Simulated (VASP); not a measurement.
A run of VASP 6.6.1 is set up as follows.

INCAR

```
  PREC = Accurate
  ENCUT = 400
  EDIFF = 1E-6
  ISMEAR = 0
  SIGMA = 0.02
  LREAL = F
  LASPH = T
  NELM = 120
  ALGO = Normal
  ISIF = 2
  LWAVE = F
  LCHARG = F
  LDIPOL = T
  IDIPOL = 3
  DIPOL = 0.5 0.5 0.500
  GGA = PE
  NBANDS = 16
  GGA_COMPAT = F
  NELMDL = -8
```

Contents of KPOINTS:

```
Automatic mesh
0
Gamma
  9 9 1
```

Contents of POSCAR:

```
GaP
1.0
    3.8530000000      0.0000000000      0.0000000000
   -1.9265000000      3.3367958808      0.0000000000
    0.0000000000      0.0000000000     28.0000000000
Ga P
1 1
Direct
    0.3333333333      0.6666666667      0.5051071429
    0.6666666667      0.3333333333      0.4948928571
```

Potentials or basis: VASP PAW PBE potentials, release 64 (Ga_d, P).

Run with:

```sh
$ cat potpaw_PBE.64/Ga_d/POTCAR potpaw_PBE.64/P/POTCAR > POTCAR
$ mpirun -np 1 vasp_std > vasp.out
```

(1) What does it give for the largest force?

(2) Predict the band gap on the k mesh.

Answers

(1) 0.139 eV/Å.

(2) 1.82 eV (least direct gap 2.29 eV).

Run time: the PBE single point behind this (2 atoms in its input) needed 2 min of wall time on one MPI rank of Intel Xeon 8481C. The host was shared with other jobs, which can slow a run.
